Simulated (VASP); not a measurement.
# C (P6_3/mmc) in VASP: a series of runs

Runs on C. Level: LDA. Tasks: single point.

Everything below comes from runs of VASP 6.6.1. Logs are shortened: lines on timing, memory, paths and dates and some standing lists are left out, and cuts for length are marked.

### Step 1. The cell of the first run

Symmetry: P6_3/mmc, No. 194, hexagonal system. Conventional cell: a = 2.461 Å, b = 2.461 Å, c = 8.406 Å, α = 90.00°, β = 90.00°, γ = 120.00°. C (site symmetry 3m) has 4 C at 1.49 to 1.54 Å within 2.0 Å. Within 2.0 Å of C (site symmetry 3m) lie 4 C at 1.53 to 1.54 Å.

### Step 2. Single point, LDA (atoms displaced along a vibrational mode, the cell strained)

INCAR

```
  PREC = Accurate
  ENCUT = 1300
  EDIFF = 1E-6
  ISMEAR = 0
  SIGMA = 0.05
  LREAL = F
  LASPH = T
  NELM = 120
  ALGO = Normal
  ISIF = 2
  LWAVE = F
  LCHARG = T
  LELF = T
  LVHAR = T
  NBANDS = 26
  GGA_COMPAT = F
```

KPOINTS

```
Automatic mesh
0
Gamma
  12 12 4
```

POSCAR

```
C
1.0
    2.4606208111      0.0000000000      0.0000000000
   -1.2303104055      2.1309601315      0.0000000000
    0.0000000000      0.0000000000      8.4056584863
C
8
Direct
    0.0000000000      0.0000000000      0.0885539126
    0.0000000000      0.0000000000      0.5885539126
    0.0000000000      0.0000000000      0.4114460874
    0.0000000000      0.0000000000      0.9114460874
    0.3333333333      0.6666666667      0.1589518456
    0.6666666667      0.3333333333      0.6589518456
    0.3333333333      0.6666666667      0.3410481544
    0.6666666667      0.3333333333      0.8410481544
```

Potentials or basis: VASP PAW LDA potentials, release 64 (C_h).

Command:

```sh
$ cat potpaw_LDA.64/C_h/POTCAR > POTCAR
$ mpirun -np 1 vasp_std > vasp.out
```

OUTCAR:

```text
PREC = Accurate
   ENCUT = 1300
   EDIFF = 1E-6
   ISMEAR = 0
   LREAL = F
   LASPH = T
   NELM = 120
   ISIF = 2

 ion  position               nearest neighbor table
   1  0.000  0.000  0.089-   4 1.49
   2  0.000  0.000  0.589-   3 1.49
   3  0.000  0.000  0.411-   2 1.49
   4  0.000  0.000  0.911-   1 1.49
   5  0.333  0.667  0.159-
   6  0.667  0.333  0.659-
   7  0.333  0.667  0.341-
   8  0.667  0.333  0.841-

  LATTYP: Found a hexagonal cell.
 ALAT       =     2.4606208111
 C/A-ratio  =     3.4160722564

  Lattice vectors:

 A1 = (   2.4606208111,   0.0000000000,   0.0000000000)
 A2 = (  -1.2303104055,   2.1309601315,   0.0000000000)
 A3 = (   0.0000000000,   0.0000000000,   8.4056584863)

Analysis of symmetry for initial positions (statically):
=====================================================================
 Subroutine PRICEL returns:
 Original cell was already a primitive cell.

 Routine SETGRP: Setting up the symmetry group for a
 hexagonal supercell.

 Subroutine GETGRP returns: Found 24 space group operations
 (whereof 12 operations were pure point group operations)
 out of a pool of 24 trial point group operations.

The static configuration has the point symmetry D_3d.
 The point group associated with its full space group is D_6h.

Analysis of symmetry for dynamics (positions and initial velocities):
=====================================================================
 Subroutine PRICEL returns:
 Original cell was already a primitive cell.

 Routine SETGRP: Setting up the symmetry group for a
 hexagonal supercell.

 Subroutine GETGRP returns: Found 24 space group operations
 (whereof 12 operations were pure point group operations)
 out of a pool of 24 trial point group operations.

The dynamic configuration has the point symmetry D_3d.
 The point group associated with its full space group is D_6h.

 Subroutine INISYM returns: Found 24 space group operations
 (whereof 12 operations are pure point group operations),
 and found     1 'primitive' translations

----------------------------------------------------------------------------------------

                                     Primitive cell

  volume of cell :      44.0749

  direct lattice vectors                    reciprocal lattice vectors
[... 97 lines left out ...]
   ENCUT  = 1300.0 eV  95.55 Ry    9.77 a.u.   7.23  7.23 24.71*2*pi/ulx,y,z
   NELM   =    120;   NELMIN=  2; NELMDL= -5     # of ELM steps
   EDIFF  = 0.1E-05   stopping-criterion for ELM
   LREAL  =      F    real-space projection
   EDIFFG = 0.1E-04   stopping-criterion for IOM
   NSW    =      0    number of steps for IOM
   IBRION =     -1    ionic relax: 0-MD 1-quasi-New 2-CG
   NFREE  =      0    steps in history (QN), initial steepest desc. (CG)
   ISIF   =      2    stress and relaxation
   ISYM   =      2    0-nonsym 1-usesym 2-fastsym
   POTIM  = 0.5000    time-step for ionic-motion
   TEBEG  =    0.0;   TEEND  =   0.0 temperature during run
   PSTRESS=    0.0 pullay stress
   NELECT =      32.0000    total number of electrons
   NUPDOWN=      -1.0000    fix difference up-down
   EMIN   =  10.00;   EMAX   =-10.00  energy-range for DOS
   EFERMI =   0.00;   METHOD = LEGACY
   ISMEAR =     0;   SIGMA  =   0.05  broadening in eV -4-tet -1-fermi 0-gaus
   EFERMI_NEDOS =   21; number of points for ismear=-14 and -15
   IALGO  =     38    algorithm
   IMIX   =      4    mixing-type and parameters
     AMIX     =   0.40;   BMIX     =  1.00
     AMIX_MAG =   1.60;   BMIX_MAG =  1.00
  volume/ion in A,a.u.               =       5.51        37.18
  Fermi-wavevector in a.u.,A,eV,Ry     =   1.471389  2.780522 29.456426  2.164986
  Thomas-Fermi vector in A             =   2.586531
   LORBIT       =      0    0 simple, 1 ext, 2 COOP (PROOUT), +10 PAW based schemes
   GGA     = CA    functional components
   LHFCALC =     F    Hartree Fock is set to
   AEXX    =    0.0000 exact exchange contribution
   IVDW    =     0    specifies the selected vdW correction
   LEPSILON=     F    determine dielectric tensor
   LRPA    =     F    only Hartree local field effects (RPA)
 non-spin polarized calculation
 Gauss-broadening in eV      SIGMA  =   0.05
  energy-cutoff  :     1300.00
  volume of cell :       44.07
 maximum number of plane-waves:      4708
 NGX is ok and might be reduce to    30

 number of electron      32.0000001 magnetization

 Free energy of the ion-electron system (eV)
  ---------------------------------------------------
  ext. energy  EPLUGINS =         0.00000000
  ---------------------------------------------------
  free energy    TOTEN  =       -80.54771955 eV

  energy without entropy =      -80.54771955  energy(sigma->0) =      -80.54771955

 E-fermi :  12.3078     XC(G=0): -13.7994

 val. band max:       12.0919209779   @ k =   0.0000   0.0000   0.0000
 cond. band min:      15.6710392527   @ k =   0.3333   0.3333   0.5000
 fundamental gap:      3.5791182748
 Fermi energy:        12.3077921208

 k-point     1 :       0.0000    0.0000    0.0000
  band No.  band energies     occupation
      1     -10.3861      2.00000
      2      -8.8517      2.00000
      3      -8.6384      2.00000
      4      -4.7840      2.00000
      5      -2.7784      2.00000
      6       3.7013      2.00000
[... 685 lines left out ...]
     25      21.5470      0.00000
     26      23.4923      0.00000

 [... further k-points ...]
[... 5 lines left out ...]
  --------------------------------------------------------------------------------------
  -------------------------------------------------------------------------------------
  Total        4.0218491      4.0218491     -7.2613031      0.0000000      0.0000000     -0.0000000
  in kB      146.1990659    146.1990659   -263.9571263      0.0000000      0.0000000     -0.0000000
  external PRESSURE =       9.4803352 kB  Pullay stress =       0.0000000 kB

 VOLUME and BASIS-vectors are now :
 -----------------------------------------------------------------------------
  energy-cutoff  :     1300.00
  volume of cell :       44.07
      direct lattice vectors                 reciprocal lattice vectors
     2.460620811  0.000000000  0.000000000     0.406401505  0.234636018  0.000000000
    -1.230310406  2.130960132  0.000000000     0.000000000  0.469272036  0.000000000
     0.000000000  0.000000000  8.405658486     0.000000000  0.000000000  0.118967479

 POSITION                                       TOTAL-FORCE (eV/Angst)
 -----------------------------------------------------------------------------------
      0.00000      0.00000      0.74435         0.000000     -0.000000      2.812794
      0.00000      0.00000      4.94718        -0.000000      0.000000      2.812794
      0.00000      0.00000      3.45848         0.000000      0.000000     -2.812794
      0.00000      0.00000      7.66130        -0.000000      0.000000     -2.812794
     -0.00000      1.42064      1.33609         0.000000      0.000000     -2.119035
      1.23031      0.71032      5.53892        -0.000000     -0.000000     -2.119035
     -0.00000      1.42064      2.86673         0.000000      0.000000      2.119035
      1.23031      0.71032      7.06956        -0.000000     -0.000000      2.119035
 -----------------------------------------------------------------------------------
    total drift:                               -0.000000      0.000000      0.000000

  FREE ENERGIE OF THE ION-ELECTRON SYSTEM (eV)
  ---------------------------------------------------
  free  energy   TOTEN  =       -80.5477195544 eV

  energy  without entropy=      -80.5477195544  energy(sigma->0) =      -80.54771955
```

stdout:

```text
POSCAR found type information on POSCAR C
 POSCAR found :  1 types and       8 ions
 scaLAPACK will be used
 LDA part: xc-table for (Slater(with rela. corr.)+CA(PZ))
 , standard interpolation
 POSCAR, INCAR and KPOINTS ok, starting setup
 FFT: planning ... GRIDC
 FFT: planning ... GRID_SOFT
 FFT: planning ... GRID
 WAVECAR not read
 entering main loop
```

It took 3.8 min on 1 thread of AMD EPYC 7R13 (Zen 3), shared host; peak memory 0.29 GiB.

Results:

```yaml
Free_energy: -80.5477 eV
Pressure: 0.9 GPa
Largest_force: 2.813 eV/Å
Band_gap_on_the_k_mesh: 3.58 eV (least direct gap 4.63 eV)
```

Forces in eV/Å, atoms in the order of the input:
```
C    0.000  0.000  2.813
C    0.000  0.000  2.813
C    0.000  0.000 -2.813
C    0.000  0.000 -2.813
C    0.000  0.000 -2.119
C    0.000  0.000 -2.119
C    0.000  0.000  2.119
C    0.000  0.000  2.119
```

Caveat: the cell differs from its parent crystal (atoms displaced along a vibrational mode, the cell strained); the stress differs along the axes, from -26 to 15 GPa; forces of over 1 eV/Å act on the atoms, so gaps and moduli don't describe the material at rest. A k mesh can miss the band edges.

### Step 3. Single point, LDA (atoms displaced along a vibrational mode, the cell strained)

INCAR

```
PREC = Accurate ; ENCUT = 1300
EDIFF = 1E-6 ; ISMEAR = 0
SIGMA = 0.05 ; LREAL = F
LASPH = T ; NELM = 120
ALGO = Normal ; ISIF = 2
LWAVE = F ; LCHARG = F
NBANDS = 26 ; GGA_COMPAT = F
```

KPOINTS is that of step 2.

POSCAR

```
C
1.0
    2.4606208111      0.0000000000      0.0000000000
   -1.2303104055      2.1309601315      0.0000000000
    0.0000000000      0.0000000000      8.4056584863
C
8
Direct
    0.0000000000      0.0000000000      0.0900147857
    0.0000000000      0.0000000000      0.5900147857
    0.0000000000      0.0000000000      0.4099852143
    0.0000000000      0.0000000000      0.9099852143
    0.3333333333      0.6666666667      0.1578160184
    0.6666666667      0.3333333333      0.6578160184
    0.3333333333      0.6666666667      0.3421839816
    0.6666666667      0.3333333333      0.8421839816
```

Potentials or basis: VASP PAW LDA potentials, release 64 (C_h).

Command:

```sh
$ cat potpaw_LDA.64/C_h/POTCAR > POTCAR
$ mpirun -np 1 vasp_std > vasp.out
```

Run time: 4.3 min. Hardware: 1 thread of Intel Xeon Platinum 8259CL at 2.50GHz (Skylake/Cascade Lake), shared host; peak memory 0.32 GiB.

The run converged. Its results:

| Quantity | Value |
| --- | --- |
| Free energy | -80.7263 eV |
| Pressure | 0.9 GPa |
| Largest force | 1.785 eV/Å |
| Band gap on the k mesh | 4.00 eV (least direct gap 4.92 eV) |

Forces in eV/Å, atoms in the order of the input:
```
C    0.000  0.000  1.785
C    0.000  0.000  1.785
C    0.000  0.000 -1.785
C    0.000  0.000 -1.785
C    0.000  0.000 -1.343
C    0.000  0.000 -1.343
C    0.000  0.000  1.343
C    0.000  0.000  1.343
```

Stress tensor (GPa, compression positive):
```
 15.03   0.00   0.00
  0.00  15.03   0.00
  0.00   0.00 -27.46
```

Levels at points of the mesh, in eV from the valence-band top:
```
           k point  band 13  band 14  band 15  band 16  band 17  band 18  band 19  band 20
(0.00, 0.00, 0.00)    -1.80    -1.48     0.00     0.00     4.92     5.00     5.00     7.03
(0.50, 0.00, 0.00)    -5.27    -5.12    -4.62    -3.18     4.62     4.79     5.89     6.09
(0.00, 0.00, 0.50)    -0.67    -0.67    -0.67    -0.67     5.82     5.82     5.82     5.82
(0.50, 0.00, 0.50)    -5.64    -5.64    -3.88    -3.88     5.11     5.11     5.92     5.92
```

Caveat: the cell differs from its parent crystal (atoms displaced along a vibrational mode, the cell strained); the stress differs along the axes, from -27 to 15 GPa; forces of over 1 eV/Å act on the atoms, so gaps and moduli don't describe the material at rest. A k mesh can miss the band edges.

### Step 4. Single point, LDA (atoms displaced along a vibrational mode, the cell strained)

INCAR

```
SYSTEM = C
PREC     = Accurate       ! precision mode
ENCUT    = 1300           ! plane-wave cutoff, eV
EDIFF    = 1E-6           ! SCF threshold, eV
ISMEAR   = 0              ! smearing method
SIGMA    = 0.05           ! smearing width, eV
LREAL    = .FALSE.        ! projectors in reciprocal space
LASPH    = .TRUE.         ! aspherical terms in the spheres
NELM     = 120            ! most SCF steps
ALGO     = Normal         ! electronic algorithm
ISIF     = 2              ! what is computed and relaxed
LWAVE    = .FALSE.        ! write WAVECAR
LCHARG   = .FALSE.        ! write CHGCAR
NBANDS   = 26             ! bands
GGA_COMPAT= .FALSE.
```

KPOINTS

```
regular mesh
0
G
  12 12 4
  0 0 0
```

POSCAR

```
C
1.0
    2.4314921993      0.0000000000      0.0000000000
   -1.2157460996      2.1057340137      0.0000000000
    0.0000000000      0.0000000000      8.5978723127
C
8
Direct
    0.0000000000      0.0000000000      0.0987800240
    0.0000000000      0.0000000000      0.5987800240
    0.0000000000      0.0000000000      0.4012199760
    0.0000000000      0.0000000000      0.9012199760
    0.3333333333      0.6666666667      0.1510010552
    0.6666666667      0.3333333333      0.6510010552
    0.3333333333      0.6666666667      0.3489989448
    0.6666666667      0.3333333333      0.8489989448
```

Command:

```sh
$ cat potpaw_LDA.64/C_h/POTCAR > POTCAR
$ mpirun -np 1 vasp_std > vasp.out
```

It took 2.6 min on 1 thread of Intel Xeon Platinum 8488C (Sapphire Rapids), shared host; peak memory 0.32 GiB.

The run converged. Its results:

```
Free energy            : -80.0119 eV
Pressure               : 12.5 GPa
Largest force          : 2.442 eV/Å
Band gap on the k mesh : 1.16 eV
```

Forces in eV/Å, atoms in the order of the input:
```
C    0.000  0.000 -2.442
C    0.000  0.000 -2.442
C    0.000  0.000  2.442
C    0.000  0.000  2.442
C    0.000  0.000  2.062
C    0.000  0.000  2.062
C    0.000  0.000 -2.062
C    0.000  0.000 -2.062
```

Stress tensor (GPa, compression positive):
```
 36.98   0.00   0.00
  0.00  36.98   0.00
  0.00   0.00 -36.40
```

Levels at points of the mesh, in eV from the valence-band top:
```
           k point  band 12  band 13  band 14  band 15  band 16  band 17  band 18  band 19  band 20  band 21
(0.00, 0.00, 0.00)    -2.97    -2.97    -1.95    -1.95     0.00     1.16     5.41     5.41     6.43     6.43
(0.50, 0.00, 0.00)    -6.61    -6.60    -5.59    -5.27    -4.34     2.97     3.73     4.29     4.89     5.57
(0.00, 0.00, 0.50)    -3.66    -2.31    -2.31    -2.31    -2.31     4.62     4.62     5.83     5.83     5.83
(0.50, 0.00, 0.50)    -7.36    -5.70    -5.70    -5.34    -5.34     4.29     4.29     4.67     4.67     5.38
```

Caveat: the cell differs from its parent crystal (atoms displaced along a vibrational mode, the cell strained); the stress differs along the axes, from -36 to 37 GPa; forces of over 1 eV/Å act on the atoms, so gaps and moduli don't describe the material at rest. A k mesh can miss the band edges.

### Step 5. Summary

```csv
cell,gap on the mesh (eV),pressure (GPa),largest force (eV/Å)
"a = 2.461, b = 2.461, c = 8.406 Å, angles 90.0, 90.0, 120.0°, 8 atoms, atomic positions A",3.58,0.9,2.81
"a = 2.461, b = 2.461, c = 8.406 Å, angles 90.0, 90.0, 120.0°, 8 atoms, atomic positions B",4.00,0.9,1.78
"a = 2.431, b = 2.431, c = 8.598 Å, angles 90.0, 90.0, 120.0°, 8 atoms, atomic positions C",1.16,12.5,2.44
```

Alike in all rows: task single point; level LDA; potentials or basis VASP PAW LDA potentials, release 64 (C_h); no spin polarisation; k mesh 12 × 12 × 4; cutoff (eV) 1300; smearing gaussian 0.05 eV.

Caveats: forces of over 1 eV/Å act on the atoms, so gaps and moduli don't describe the material at rest; the stress differs along the axes, from -26 to 15 GPa (at least some runs); the stress differs along the axes, from -27 to 15 GPa (at least some runs); the stress differs along the axes, from -36 to 37 GPa (at least some runs).

Absolute energies hang on the potentials; compare differences alone.
